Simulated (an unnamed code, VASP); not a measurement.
SnS2: VASP beside the unnamed code

POSCAR

```
SnS2
1.0
    3.8071849988      0.0000000000      0.0000000000
   -1.9035924994      3.2971189259      0.0000000000
    0.0000000000      0.0000000000      6.2002520912
Sn S
1 2
Direct
    0.0000000000      0.0000000000      0.0000000000
    0.3333333333      0.6666666667      0.2289856310
    0.6666666667      0.3333333333      0.7710143690
```

INCAR.step1

```
SYSTEM = SnS2
  PREC = Accurate
  ENCUT = 400
  EDIFF = 1E-5
  ISMEAR = 0
  SIGMA = 0.01
  LREAL = .False.
  LASPH = .True.
  NELM = 120
  ALGO = Normal
  ISIF = 2
  LWAVE = .True.
  LCHARG = .False.
  NBANDS = 20
  GGA = PE
  GGA_COMPAT = .False.
  KPAR = 4
```

The input INCAR.step2:

```
SYSTEM = SnS2
  PREC = Accurate
  ENCUT = 400
  EDIFF = 1E-6
  ISMEAR = 0
  SIGMA = 0.01
  LREAL = .False.
  LASPH = .True.
  NELM = 120
  ALGO = Normal
  ISIF = 2
  LWAVE = .False.
  LCHARG = .False.
  GGA = PE
  LHFCALC = .True.
  HFSCREEN = 0.2079
  PRECFOCK = Normal
  NBANDS = 20
  ISTART = 1
  GGA_COMPAT = .False.
  KPAR = 4
```

KPOINTS

```
regular mesh
0
Gamma
  6 6 4
  0 0 0
```

Input for the unnamed code:

```yaml
crystal:
  lattice:
    - [3.8071849988, 0.0, 0.0]
    - [-1.9035924994, 3.2971189259, 0.0]
    - [0.0, 0.0, 6.2002520912]
  atoms:
    - { symbol: Sn, position: [0.0, 0.0, 0.0] }
    - { symbol: S, position: [0.3333333333, 0.6666666667, 0.228985631] }
    - { symbol: S, position: [0.6666666667, 0.3333333333, 0.771014369] }
kpoints:
  mp_grid: { grid: [6, 6, 4] }
  band_path:
    path:
      - [0.0, 0.0, 0.0]
      - [0.5, 0.0, 0.0]
      - [0.3333333333, 0.3333333333, 0.0]
      - [0.0, 0.0, 0.5]
      - [0.5, 0.0, 0.5]
      - [0.3333333333, 0.3333333333, 0.5]
      - [0.0, -0.5, 0.25]
      - [0.0, 0.471354, 0.278646]
    npoints: 1
hamiltonian:
  xc: hse06
scf:
  occupations: { method: fixed }
  n_extra_bands: 4
output:
  forces: true
  stress: true
  eigenvalues: true
```

Change from the starting cell: hydrostatic strain +4.0%.

Alike in both runs: task single point; functional HSE06; k mesh 6 × 6 × 4; no spin polarisation.

|  | VASP | unnamed code |
| --- | --- | --- |
| version | VASP 6.6.1 | unnamed code |
| potentials or method | VASP PAW PBE potentials, release 64 (Sn_d, S) | plane waves, PAW |
| plane-wave cutoff (eV) | 400 | 420 |
| occupations | gaussian, width 0.01 eV | fixed |
| valence electrons in the cell | 26 | 26 |

VASP gave:

| Item | Value |
| --- | --- |
| gap on the k mesh at the Fermi level (eV) | 2.24 |
| pressure (GPa) | -4.4 |
| traceless stress, the component that is largest in VASP (GPa) | 3.12 |
| rms of the force components (eV/Å) | 0.129 |

Task: Which values does the unnamed code return?

Result: gap on the k mesh at the Fermi level (eV): 2.24; pressure (GPa): -4.3; traceless stress, the component that is largest in VASP (GPa): 3.09; rms of the force components (eV/Å): 0.126.

Atom by atom the forces differ by 0.004 eV/Å (rms over components). The unnamed code's warnings: stress exchange threshold loose, stress scf threshold loose.

Time and hardware:

- unnamed code: 68 s of wall time on 1 NVIDIA H100 GPU, with 2 threads of an AMD EPYC 7R13 (Zen 3).

Each time is that of a single run on a shared host, so it is rough. A time includes anything else that the run computed. The unnamed code was a development build. These times show the scale of the cost.
